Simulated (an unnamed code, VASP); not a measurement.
Two plane-wave programs on ZrO2

The input INCAR:

```
  ALGO = Normal
  EDIFF = 1E-6
  ENCUT = 600
  GGA = PE
  GGA_COMPAT = F
  ISIF = 2
  ISMEAR = 0
  LASPH = T
  LCHARG = F
  LREAL = F
  LWAVE = F
  NBANDS = 19
  NELM = 120
  PREC = Accurate
  SIGMA = 0.01
```

The input KPOINTS:

```
k-points
0
Gamma
  8 8 8
```

Contents of POSCAR:

```
ZrO2
1.0
    0.0000000000      2.5407305773      2.5407305773
    2.5407305773      0.0000000000      2.5407305773
    2.5407305773      2.5407305773      0.0000000000
Zr O
1 2
Direct
    0.0000000000      0.0000000000      0.0000000000
    0.2500000000      0.2500000000      0.2500000000
    0.7500000000      0.7500000000      0.7500000000
```

Input for the unnamed code:

```yaml
crystal:
  lattice:
    - [0.0, 2.5407305773, 2.5407305773]
    - [2.5407305773, 0.0, 2.5407305773]
    - [2.5407305773, 2.5407305773, 0.0]
  atoms:
    - { symbol: Zr, position: [0.0, 0.0, 0.0] }
    - { symbol: O, position: [0.25, 0.25, 0.25] }
    - { symbol: O, position: [0.75, 0.75, 0.75] }
basis:
  ecutwfc: 420
kpoints:
  mp_grid: { grid: [8, 8, 8] }
hamiltonian:
  xc: pbe
scf:
  occupations: { method: fixed }
output:
  forces: true
  stress: true
  eigenvalues: true
```

Alike in both runs: task single point; functional PBE; k mesh 8 × 8 × 8; no spin polarisation.

|  | VASP | unnamed code |
| --- | --- | --- |
| version | VASP 6.6.1 | unnamed code |
| potentials or method | VASP PAW PBE potentials, release 64 (Zr_sv, O) | scalar-relativistic, plane waves, PAW |
| plane-wave cutoff (eV) | 600 | 420 |
| occupations | gaussian, width 0.01 eV | fixed |
| valence electrons in the cell | 24 | 24 |

The unnamed code gave:

| Item | Value |
| --- | --- |
| gap on the k mesh at the Fermi level (eV) | 3.37 |
| least direct gap on the mesh (eV) | 3.82 |
| pressure (GPa) | 5.0 |

Problem. Estimate VASP's values.

Solution. gap on the k mesh at the Fermi level (eV): 3.37; least direct gap on the mesh (eV): 3.82; pressure (GPa): 5.1.

Cost of the runs:

|  | unnamed code | VASP |
| --- | --- | --- |
| wall time | 0.62 s | not given |
| run on | 1 thread | 1 core |
| processor | Intel Xeon 6975P-C (Granite Rapids) | Intel Xeon 8259CL |
| launch command | `dft run input.yaml --threads 1 --pin off --max-ram 3072MiB --backend cpu --events-out ev --progress --plain --runs-dir out` | `mpirun -np 1 vasp_std > vasp.out` |

Each time is that of a single run on a shared host, so it is rough. A run may also have computed things that aren't shown. The unnamed code was a development build.
